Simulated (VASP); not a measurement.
Here is a VASP 6.6.1 calculation.

File INCAR:

```
SYSTEM = PbO
ALGO     = Normal         ! electronic algorithm
EDIFF    = 1E-6           ! SCF threshold, eV
ENCUT    = 600            ! plane-wave cutoff, eV
GGA      = PS             ! functional
GGA_COMPAT= .FALSE.      
ISIF     = 2              ! what is computed and relaxed
ISMEAR   = -1             ! smearing method
LASPH    = .TRUE.         ! aspherical terms in the spheres
LCHARG   = .FALSE.        ! write CHGCAR
LNONCOLLINEAR= .TRUE.         ! non-collinear magnetism
LORBIT   = 11             ! projections on sites
LORBMOM  = .TRUE.       
LREAL    = .FALSE.        ! projectors in reciprocal space
LSORBIT  = .TRUE.         ! spin-orbit coupling
LWAVE    = .FALSE.        ! write WAVECAR
MAGMOM   = 0 0 0 0 0 0 0 0 0 0 0 0 ! initial moments
NBANDS   = 54             ! bands
NELM     = 200            ! most SCF steps
PREC     = Accurate       ! precision mode
SIGMA    = 0.05           ! smearing width, eV
```

The input KPOINTS:

```
k-points
0
G
  7 7 6
  0 0 0
```

The input POSCAR:

```
PbO
1.0
    3.9900000000      0.0000000000      0.0000000000
    0.0000000000      3.9900000000      0.0000000000
    0.0000000000      0.0000000000      5.0100000000
Pb O
2 2
Direct
    0.5000000000      0.0000000000      0.7600000000
    0.0000000000      0.5000000000      0.2400000000
    0.5000000000      0.5000000000      0.0000000000
    0.0000000000      0.0000000000      0.0000000000
```

Potentials or basis: VASP PAW PBE potentials, release 64 (Pb_d, O).

Run with:

```bash
$ cat potpaw_PBE.64/Pb_d/POTCAR potpaw_PBE.64/O/POTCAR > POTCAR
$ mpirun -np 1 vasp_ncl > vasp.out
```

Task: Estimate the largest force.

Result: 0.264 eV/Å.

Task: Estimate the net moment.

Result: 0.00 μB per cell.

Task: What does it give for the pressure?

Result: -1.0 GPa.

Forces on the atoms (eV/Å):
```
Pb   0.000  0.000  0.264
Pb   0.000  0.000 -0.264
O    0.000  0.000  0.000
O    0.000  0.000  0.000
```

Caveat: the PAW data sets were made with another functional, which shifts forces and pressure a little.

Run time: a run of the PBEsol single point with spin-orbit coupling behind this (4 atoms in its input) took 3.6 min (wall time) on one MPI rank of Intel Xeon 6975P-C (Granite Rapids). The host was shared with other jobs, which can slow a run.
